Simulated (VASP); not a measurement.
Set up this calculation in VASP 6.6.1, as the native input.

| Item | Value |
| --- | --- |
| Task | single point |
| Functional | PBE |
| Potentials or basis | VASP PAW PBE potentials, release 64 (Be, Zn, Te) |
| Cutoff | 520 eV |
| k mesh | 10 × 10 × 10 |
| Occupations | gaussian, width 0.02 eV |
| Spin | no spin polarisation |
| Dipole correction | no |
| Further INCAR settings | ALGO = Normal; EDIFF = 1e-07; NBANDS = 26 |

The structure of Be2ZnTe3 lies in POSCAR:

```
Be2ZnTe3
1.0
   -2.0560109000      2.0560109000      8.8163977000
    2.0560109000     -2.0560109000      8.8163977000
    2.0560109000      2.0560109000     -8.8163977000
Be Zn Te
2 1 3
Direct
    0.6712000000      0.6712000000      0.0000000000
    0.3288000000      0.3288000000      0.0000000000
    0.0000000000      0.0000000000      0.0000000000
    0.5935640000      0.0935640000      0.5000000000
    0.2500000000      0.7500000000      0.5000000000
    0.9064360000      0.4064360000      0.5000000000
```

These files were run (other wordings do the same):

INCAR

```
SYSTEM = Be2ZnTe3
  PREC = Accurate
  ENCUT = 520
  EDIFF = 1E-7
  ISMEAR = 0
  SIGMA = 0.02
  LREAL = .FALSE.
  LASPH = .TRUE.
  NELM = 60
  ALGO = Normal
  ISIF = 2
  LWAVE = .FALSE.
  LCHARG = .FALSE.
  GGA = PE
  NBANDS = 26
```

KPOINTS

```
regular mesh
0
G
  10 10 10
  0 0 0
```

Potentials or basis: VASP PAW PBE potentials, release 64 (Be, Zn, Te).

The run is started by

```sh
$ cat potpaw_PBE.64/Be/POTCAR potpaw_PBE.64/Zn/POTCAR potpaw_PBE.64/Te/POTCAR > POTCAR
$ mpirun -np 1 vasp_std > vasp.out
```

Results of the run:

- Pressure: 0.1 GPa
- Largest force: 0.009 eV/Å
- Band gap on the k mesh: 1.98 eV

Caveat: spin-orbit coupling is left out, which moves the levels of the heavy elements.

It took 30 min on 1 thread of Intel Xeon 8259CL (shared host), peak memory 0.91 GiB.
